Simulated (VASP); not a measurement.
Runs of VASP 6.6.1 on Ga3Sb. The structure is tetragonal, space group I4/mmm (No. 139). Conventional cell: a = 4.318 Å, b = 4.318 Å, c = 9.521 Å, α = 90.00°, β = 90.00°, γ = 90.00°. Ga (site symmetry -4m2) has 8 Ga at 3.05 to 3.21 Å and 4 Sb at 3.21 Å within 4.0 Å. Within 4.0 Å of Ga (site symmetry 4/mmm) lie 4 Sb at 3.05 Å and 8 Ga at 3.21 Å. Within 4.0 Å of Sb (site symmetry 4/mmm) lie 12 Ga at 3.05 to 3.21 Å. 

```csv
k mesh,gap on the mesh (eV),pressure (GPa)
12 × 12 × 12,none,-3.3
"10 × 10 × 10, shifted",none,-3.4
4 × 4 × 4,none,-3.6
10 × 10 × 10,none,-3.4
"8 × 8 × 8, shifted",none,-3.4
6 × 6 × 6,none,-3.2
8 × 8 × 8,none,-3.4
1 × 1 × 1,-,24.9
22 × 22 × 22,none,-3.3
2 × 2 × 2,none,(a)
```

Alike in all rows: task single point; level PBEsol; potentials or basis VASP PAW PBE potentials, release 64 (Ga_d, Sb); no spin polarisation; cell as given; cutoff (eV) 520; smearing gaussian 0.1 eV.

Task: Estimate the missing entries.

Result: (a) 2.8.

Caveats: some runs use coarse meshes; the PAW data sets were made with another functional, which shifts forces and pressure a little; spin-orbit coupling is left out, which moves the levels of the heavy elements; the cell stands under tension (at least some runs).

A k mesh can miss the band edges, and the runs leave out spin-orbit coupling on Ga, Sb.

A gap of «none» marks levels without a gap at the run's occupations.

Cost: 10 timed runs behind this (PBEsol single point; inputs of 4 atoms) took 36 s to 23 min of wall time each (median 6.7 min), on 1 to 4 MPI ranks of Intel Xeon Platinum 8259CL (Skylake/Cascade Lake) or virtual AMD Turin. Launch command of the longest: `mpirun -np 4 vasp_std > vasp.out`. The hosts were shared, so the times are rough.
